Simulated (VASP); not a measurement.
Write the native input for VASP 6.6.1 that does the following.

- Task: single point
- Functional: PBE
- Potentials or basis: VASP PAW PBE potentials, release 64 (Ca_sv, I)
- Cutoff: 500 eV
- k mesh: 8 × 8 × 7
- Occupations: fermi-dirac, width 0.1 eV
- Spin: no spin polarisation
- Dipole correction: no
- Further INCAR settings: ALGO = Normal; EDIFF = 1e-06; NBANDS = 16

The structure of CaI lies in POSCAR:

```
CaI
1.0
    3.8269379110      0.0000000000      0.0000000000
   -1.9134689555      3.3142254496      0.0000000000
    0.0000000000      0.0000000000      4.1954913904
Ca I
1 1
Direct
    0.0000000000      0.0000000000      0.5000000000
    0.6666666667      0.3333333333      0.0000000000
```

These files were run (other wordings do the same):

INCAR

```
PREC = Accurate
ENCUT = 500
EDIFF = 1E-6
ISMEAR = -1
SIGMA = 0.1
LREAL = False
LASPH = True
NELM = 120
ALGO = Normal
ISIF = 2
LWAVE = False
LCHARG = False
GGA = PE
NBANDS = 16
GGA_COMPAT = False
```

KPOINTS

```
Automatic mesh
0
Gamma
  8 8 7
```

Potentials or basis: VASP PAW PBE potentials, release 64 (Ca_sv, I).

The run is started by

```bash
$ cat potpaw_PBE.64/Ca_sv/POTCAR potpaw_PBE.64/I/POTCAR > POTCAR
$ mpirun -np 1 vasp_std > vasp.out
```

Results of the run:

```yaml
Pressure: 10.1 GPa
Band_gap_on_the_k_mesh: zero (an odd number of electrons rules out a gap without spin polarisation)
```

Caveat: the cell stands under pressure; spin-orbit coupling is left out, which moves the levels of the heavy elements; an odd number of electrons without spin polarisation forces a metal; a magnetic or distorted state may lie lower.

Wall time 22 s on 1 thread of Intel Xeon 8481C (shared host), peak memory 0.18 GiB.
